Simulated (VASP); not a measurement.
Here is a VASP 6.6.1 calculation.

File INCAR:

```
SYSTEM = MgZn4Te
ALGO = Fast ; EDIFF = 1E-6
EDIFFG = -0.01 ; ENCUT = 600
GGA = PE ; IBRION = 2
ISIF = 3 ; ISMEAR = 0
LASPH = .True. ; LCHARG = .False.
LREAL = .False. ; LWAVE = .False.
NELM = 80 ; NSW = 100
PREC = Accurate ; SIGMA = 0.1
```

KPOINTS

```
k-points
0
Gamma
  8 8 8
  0 0 0
```

The input POSCAR:

```
MgZn4Te
1.0
    0.0000000000      3.8180040300      3.8180040300
    3.8180040300      0.0000000000      3.8180040300
    3.8180040300      3.8180040300      0.0000000000
Mg Zn Te
1 4 1
Direct
    0.2500000000      0.2500000000      0.2500000000
    0.6251497400      0.6251497400      0.1245507900
    0.6251497400      0.6251497400      0.6251497400
    0.1245507900      0.6251497400      0.6251497400
    0.6251497400      0.1245507900      0.6251497400
    0.0000000000      0.0000000000      0.0000000000
```

Potentials or basis: VASP PAW PBE potentials, release 64 (Mg, Zn, Te).

Launch:

```bash
$ cat potpaw_PBE.64/Mg/POTCAR potpaw_PBE.64/Zn/POTCAR potpaw_PBE.64/Te/POTCAR > POTCAR
$ mpirun -np 1 vasp_std > vasp.out
```

Question: What does it give for the band gap on the k mesh?

Answer: Zero (bands 28 and 29 overlap by 2.03 eV).

Question: What does it give for the relaxed cell?

Answer: a = 5.442 Å, b = 5.442 Å, c = 5.442 Å, α = 60.00°, β = 60.00°, γ = 60.00°.

Final structure:
```yaml
crystal:
  lattice:
    - [0.00000, 3.84803, 3.84803]
    - [3.84803, 0.00000, 3.84803]
    - [3.84803, 3.84803, 0.00000]
  atoms:
    - { symbol: Mg, position: [0.25000, 0.25000, 0.25000] }
    - { symbol: Zn, position: [0.62381, 0.62381, 0.12858] }
    - { symbol: Zn, position: [0.62381, 0.62381, 0.62381] }
    - { symbol: Zn, position: [0.12858, 0.62381, 0.62381] }
    - { symbol: Zn, position: [0.62381, 0.12858, 0.62381] }
    - { symbol: Te, position: [0.00000, 0.00000, 0.00000] }
```

Caveat: spin-orbit coupling is left out, which moves the levels of the heavy elements.

Time and hardware: the PBE cell relaxation behind this (6 atoms in its input) took 40 min of wall time on one MPI rank of Intel Xeon Platinum 8375C (Ice Lake). The host was shared with other jobs, which can slow a run.
